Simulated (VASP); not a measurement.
# Fe (Im-3m) in VASP: notebook

Runs on Fe. Level: PBEsol. Tasks: single point, relaxation of cell and atoms.

Program: VASP 6.6.1. These are calculated values, not measurements. Logs are shortened: lines on timing, memory, paths and dates and some standing lists are left out, and cuts for length are marked.

### 1 The cell of the first run

Symmetry: Im-3m, No. 229, cubic system. Conventional cell: a = 2.787 Å, b = 2.787 Å, c = 2.787 Å, α = 90.00°, β = 90.00°, γ = 90.00°. Within 3.2 Å of Fe (site symmetry m-3m) lie 14 Fe at 2.41 to 2.79 Å.

### 2 Single point, PBEsol, collinear spin, ferromagnetic start

INCAR

```
ALGO = Normal ; EDIFF = 1E-6
ENCUT = 520 ; GGA = PS
ISIF = 2 ; ISMEAR = -1
ISPIN = 2 ; LASPH = T
LCHARG = F ; LMAXMIX = 4
LORBIT = 11 ; LREAL = F
LWAVE = F ; MAGMOM = 2.5
NBANDS = 14 ; NELM = 150
PREC = Accurate ; SIGMA = 0.05
```

KPOINTS

```
k-points
0
Gamma
  25 25 25
```

POSCAR

```
Fe
1.0
   -1.3935933881      1.3935933881      1.3935933881
    1.3935933881     -1.3935933881      1.3935933881
    1.3935933881      1.3935933881     -1.3935933881
Fe
1
Direct
    0.0000000000      0.0000000000      0.0000000000
```

Potentials or basis: VASP PAW PBE potentials, release 64 (Fe).

Command:

```console
> cat potpaw_PBE.64/Fe/POTCAR > POTCAR
> mpirun -np 1 vasp_std > vasp.out
```

OUTCAR:

```text
EDIFF = 1E-6
   ENCUT = 520
   GGA = PS
   ISIF = 2
   ISMEAR = -1
   ISPIN = 2
   LASPH = T
   LORBIT = 11
   LREAL = F
   NELM = 150
   PREC = Accurate

 ion  position               nearest neighbor table
   1  0.000  0.000  0.000-

  LATTYP: Found a body centered cubic cell.
 ALAT       =     2.7871867762

  Lattice vectors:

 A1 = (  -1.3935933881,   1.3935933881,   1.3935933881)
 A2 = (   1.3935933881,  -1.3935933881,   1.3935933881)
 A3 = (   1.3935933881,   1.3935933881,  -1.3935933881)

Analysis of symmetry for initial positions (statically):
=====================================================================
 Subroutine PRICEL returns:
 Original cell was already a primitive cell.

 Routine SETGRP: Setting up the symmetry group for a
 body centered cubic supercell.

 Subroutine GETGRP returns: Found 48 space group operations
 (whereof 48 operations were pure point group operations)
 out of a pool of 48 trial point group operations.

The static configuration has the point symmetry O_h .

Analysis of symmetry for dynamics (positions and initial velocities):
=====================================================================
 Subroutine PRICEL returns:
 Original cell was already a primitive cell.

 Routine SETGRP: Setting up the symmetry group for a
 body centered cubic supercell.

 Subroutine GETGRP returns: Found 48 space group operations
 (whereof 48 operations were pure point group operations)
 out of a pool of 48 trial point group operations.

The dynamic configuration has the point symmetry O_h .

Analysis of structural, dynamic, and magnetic symmetry:
=====================================================================
 Subroutine PRICEL returns:
 Original cell was already a primitive cell.

 Routine SETGRP: Setting up the symmetry group for a
 body centered cubic supercell.

 Subroutine GETGRP returns: Found 48 space group operations
 (whereof 48 operations were pure point group operations)
 out of a pool of 48 trial point group operations.

The overall configuration has the point symmetry O_h .

 Subroutine INISYM returns: Found 48 space group operations
 (whereof 48 operations are pure point group operations),
 and found     1 'primitive' translations

----------------------------------------------------------------------------------------

                                     Primitive cell

  volume of cell :      10.8260

  direct lattice vectors                    reciprocal lattice vectors
    -1.393593388  1.393593388  1.393593388     0.000000000  0.358784710  0.358784710
[... 126 lines left out ...]
  ext. energy  EPLUGINS =         0.00000000
  ---------------------------------------------------
  free energy    TOTEN  =        -8.92289780 eV

  energy without entropy =       -8.91547643  energy(sigma->0) =       -8.91918711

 E-fermi :   6.1994     XC(G=0): -13.5551

 val. band max:        6.1967795615   @ k =  -0.4400  -0.4400   0.2800
 cond. band min:       6.2058981381   @ k =  -0.2800   0.2800   0.2000
 fundamental gap:      0.0091185767
 Fermi energy:         6.1993925467

 spin component 1

 k-point     1 :       0.0000    0.0000    0.0000
  band No.  band energies     occupation
      1      -2.6343      1.00000
      2       3.7730      1.00000
      3       3.7730      1.00000
      4       3.7730      1.00000
      5       5.1347      1.00000
      6       5.1347      1.00000
      7      31.5751      0.00000
      8      31.5751      0.00000
      9      31.5751      0.00000
     10      36.9984      0.00000
     11      36.9984      0.00000
     12      39.5548      0.00000
     13      39.5548      0.00000
     14      39.5548      0.00000
[... 379 lines left out ...]
      3       5.1379      1.00000
      4       5.2508      1.00000
      5       6.0805      0.91512
      6       7.0480      0.00000
      7      14.3384      0.00000
      8      24.6908      0.00000
      9      26.8497      0.00000
     10      30.6897      0.00000
     11      34.7272      0.00000
     12      41.1150      0.00000
     13      45.2593      0.00000
     14      48.4747      0.00000

 [... further k-points ...]

 spin component 2

 k-point     1 :       0.0000    0.0000    0.0000
  band No.  band energies     occupation
      1      -2.3666      1.00000
      2       5.6138      0.99999
      3       5.6139      0.99999
      4       5.6139      0.99999
      5       7.7096      0.00000
      6       7.7097      0.00000
      7      31.5039      0.00000
      8      31.5039      0.00000
      9      31.5039      0.00000
     10      37.3237      0.00000
     11      37.3237      0.00000
     12      40.2789      0.00000
     13      40.2789      0.00000
     14      40.2789      0.00000
[... 379 lines left out ...]
      3       6.4804      0.00361
      4       7.5776      0.00000
      5       8.0478      0.00000
      6       8.8883      0.00000
      7      15.6366      0.00000
      8      24.9095      0.00000
      9      27.4511      0.00000
     10      31.2689      0.00000
     11      35.4532      0.00000
     12      41.3000      0.00000
     13      45.6394      0.00000
     14      49.2013      0.00000

 [... further k-points ...]

------------------------ aborting loop because EDIFF is reached ----------------------------------------

  FORCE on cell =-STRESS in cart. coord.  units (eV):
  Direction    XX          YY          ZZ          XY          YZ          ZX
  --------------------------------------------------------------------------------------
  -------------------------------------------------------------------------------------
  Total       -0.0024209     -0.0024209     -0.0024209      0.0000000     -0.0000000      0.0000000
  in kB       -0.3582709     -0.3582709     -0.3582709      0.0000000     -0.0000000      0.0000000
  external PRESSURE =      -0.3582709 kB  Pullay stress =       0.0000000 kB

 VOLUME and BASIS-vectors are now :
 -----------------------------------------------------------------------------
  energy-cutoff  :      520.00
  volume of cell :       10.83
      direct lattice vectors                 reciprocal lattice vectors
    -1.393593388  1.393593388  1.393593388     0.000000000  0.358784710  0.358784710
     1.393593388 -1.393593388  1.393593388     0.358784710  0.000000000  0.358784710
     1.393593388  1.393593388 -1.393593388     0.358784710  0.358784710  0.000000000

 POSITION                                       TOTAL-FORCE (eV/Angst)
 -----------------------------------------------------------------------------------
      0.00000      0.00000      0.00000         0.000000      0.000000      0.000000
 -----------------------------------------------------------------------------------
    total drift:                                0.000000     -0.000000      0.000000

  FREE ENERGIE OF THE ION-ELECTRON SYSTEM (eV)
  ---------------------------------------------------
  free  energy   TOTEN  =        -8.9228977972 eV

  energy  without entropy=       -8.9154764257  energy(sigma->0) =       -8.91918711

 total charge

# of ion       s       p       d       tot
------------------------------------------
    1        0.511   0.590   6.277   7.377

 magnetization (x)

# of ion       s       p       d       tot
------------------------------------------
    1       -0.012  -0.049   2.152   2.091
```

OSZICAR:

```text
N       E                     dE             d eps       ncg     rms          rms(c)
DAV:   1     0.209125433748E+02    0.20913E+02   -0.38002E+03 27814   0.705E+02
DAV:   2    -0.918642220191E+01   -0.30099E+02   -0.27691E+02 28006   0.131E+02
DAV:   3    -0.100934345022E+02   -0.90701E+00   -0.89973E+00 30748   0.232E+01
DAV:   4    -0.100962440186E+02   -0.28095E-02   -0.28093E-02 29812   0.117E+00
DAV:   5    -0.100962561930E+02   -0.12174E-04   -0.12176E-04 30966   0.790E-02    0.126E+01
DAV:   6    -0.899985679924E+01    0.10964E+01   -0.10247E+01 32782   0.380E+01    0.494E+00
DAV:   7    -0.894040498070E+01    0.59452E-01   -0.52179E-01 31492   0.835E+00    0.319E+00
DAV:   8    -0.893156435567E+01    0.88406E-02   -0.62044E-03 30364   0.441E-01    0.138E+00
DAV:   9    -0.892291048802E+01    0.86539E-02   -0.61987E-03 34450   0.370E-01    0.323E-01
DAV:  10    -0.892290744638E+01    0.30416E-05   -0.83041E-04 29638   0.269E-01    0.110E-01
DAV:  11    -0.892289569051E+01    0.11756E-04   -0.87375E-05 29956   0.103E-01    0.328E-02
DAV:  12    -0.892289688429E+01   -0.11938E-05   -0.37785E-06 29890   0.234E-02    0.947E-03
DAV:  13    -0.892289779722E+01   -0.91294E-06   -0.10695E-06 22554   0.873E-03
   1 F= -.89228978E+01 E0= -.89191871E+01  d E =-.742137E-02  mag=     2.1094
```

Wall time 58 s (1 thread of AMD EPYC 9R45 (Zen 5), shared host); peak memory 0.18 GiB.

What came out:

* Free energy: -8.9229 eV
* Pressure: 0.0 GPa
* Net moment: 2.11 μB per cell
* Site moments: Fe +2.09 μB
* Valence electrons inside the program's atomic spheres: Fe 7.38

Caveat: the PAW data sets were made with another functional, which shifts forces and pressure a little.

### 3 Relaxation of cell and atoms, PBEsol, collinear spin, ferromagnetic start

This run uses another cell than the first one, of 11.78 Å³/atom.

INCAR

```
SYSTEM = Fe
ALGO = Normal
EDIFF = 1E-6
EDIFFG = -0.003
ENCUT = 600
GGA = PS
IBRION = 2
ISIF = 3
ISMEAR = -1
ISPIN = 2
LASPH = .TRUE.
LCHARG = .FALSE.
LMAXMIX = 4
LORBIT = 11
LREAL = .FALSE.
LWAVE = .FALSE.
MAGMOM = 2.5
NELM = 150
NSW = 100
PREC = Accurate
SIGMA = 0.05
```

KPOINTS

```
k-points
0
G
  25 25 25
  0 0 0
```

POSCAR

```
Fe
1.0
   -1.4332500000      1.4332500000      1.4332500000
    1.4332500000     -1.4332500000      1.4332500000
    1.4332500000      1.4332500000     -1.4332500000
Fe
1
Direct
    0.0000000000      0.0000000000      0.0000000000
```

Potentials or basis: VASP PAW PBE potentials, release 64 (Fe).

Command:

```console
> cat potpaw_PBE.64/Fe/POTCAR > POTCAR
> mpirun -np 1 vasp_std > vasp.out
```

It took 3.5 min on 1 thread of AMD EPYC 9R45 (Zen 5), shared host; peak memory 0.2 GiB.

Results (log left out):

```yaml
Free_energy: -8.9230 eV
Relaxed_volume: 10.82 Å³/atom
Relaxed_cell: a = 2.413 Å, b = 2.413 Å, c = 2.413 Å, α = 109.47°, β = 109.47°, γ = 109.47°
Space_group_after_relaxing_to_0.1_Å: Im-3m (No. 229)
Energy_gained_by_relaxing: 49.8 meV/atom
Ionic_steps: 11
Pressure_after_relaxing: 0.0 GPa
Net_moment: 2.11 μB per cell
Site_moments: Fe +2.09 μB
Valence_electrons_inside_the_program's_atomic_spheres: Fe 7.38
```

Step by step:
| step | energy change (eV) | largest force (eV/Å) | pressure (GPa) | volume (Å³) |
| --- | --- | --- | --- | --- |
| 1 | 0.0000 | 0.0000 | -15.01 | 11.78 |
| 2 | 0.0023 | 0.0000 | 21.51 | 9.99 |
| 3 | -0.0498 | 0.0000 | -0.31 | 10.83 |
| 4 | -0.0498 | 0.0000 | 0.05 | 10.82 |
| 5 | -0.0498 | 0.0000 | -0.08 | 10.82 |
| 6 | -0.0498 | 0.0000 | 0.11 | 10.82 |
| 7 | -0.0498 | 0.0000 | -0.05 | 10.82 |
| 8 | -0.0498 | 0.0000 | 0.20 | 10.82 |
| 9 | -0.0498 | 0.0000 | -0.16 | 10.82 |
| 10 | -0.0498 | 0.0000 | 0.08 | 10.82 |
| 11 | -0.0498 | 0.0000 | -0.02 | 10.82 |

Final structure:
```
Fe
1.0
    -1.39327    1.39327    1.39327
     1.39327   -1.39327    1.39327
     1.39327    1.39327   -1.39327
Fe
1
Direct
  0.00000 0.00000 0.00000
```

Levels at points of the mesh, in eV from the Fermi level:
Spin up:
```
           k point  band 1  band 2  band 3  band 4  band 5  band 6  band 7  band 8  band 9
(0.00, 0.00, 0.00)   -8.84   -2.43   -2.43   -2.43   -1.07   -1.07   25.38   25.38   25.38
```
Spin down:
```csv
k point,band 1,band 2,band 3,band 4,band 5,band 6,band 7
"(0.00, 0.00, 0.00)",-8.57,-0.59,-0.59,-0.59,1.51,1.51,25.31
```

Caveat: the PAW data sets were made with another functional, which shifts forces and pressure a little.
